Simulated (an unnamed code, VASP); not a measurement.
One calculation of ZrO2, two programs

```
CELL_PARAMETERS angstrom
5.26000 0.00000 0.00000
0.00000 5.06800 0.00000
0.00000 0.00000 5.07700
ATOMIC_POSITIONS crystal
Zr 0.96898 0.73294 0.75353
Zr 0.03102 0.26706 0.25353
Zr 0.46898 0.26706 0.75353
Zr 0.53102 0.73294 0.25353
O 0.63148 0.92870 0.88941
O 0.36852 0.07130 0.38941
O 0.13148 0.07130 0.88941
O 0.86852 0.92870 0.38941
O 0.76717 0.46096 0.00106
O 0.23283 0.53904 0.50106
O 0.26717 0.53904 0.00106
O 0.73283 0.46096 0.50106
```

Alike in both runs: task electric field gradients; functional r2SCAN; k mesh 4 × 5 × 5; occupations fermi-dirac, width 0.02 eV; no spin polarisation.

```csv
,VASP,unnamed code
version,VASP 6.6.1,unnamed code
potentials or method,"VASP PAW PBE potentials, release 64 (Zr_sv, O)","plane-wave PAW, scalar-relativistic"
plane-wave cutoff (eV),520,500
valence electrons in the cell,96,96
```

```tsv
	VASP	unnamed code	unnamed code less VASP
gap on the k mesh at the Fermi level (eV)	4.41	4.43	+0.012
pressure (GPa)	2.3	1.9	-0.41
traceless stress, the component that is largest in VASP (GPa)	-0.44	-0.52	-0.075
rms of the force components (eV/Å)	0.021	0.020	-0.0011
size of Vzz on the site where it differs most (V/Å²)	24.6	26.2	+1.51
```

VASP's potentials were made for PBE, not for r2SCAN. Atom by atom the forces differ by 0.010 eV/Å (rms over components).

Run times:

- unnamed code: 71 s of wall time on 1 thread of an Arm Neoverse V1, started by `dft run input.yaml --threads 1 --pin off --max-ram 2560MiB --backend cpu --events-out ev --progress --plain --runs-dir out`.

Each time is that of a single run on a shared host, so it is rough. A time includes anything else that the run computed. The unnamed code was a development build. These times show the scale of the cost.
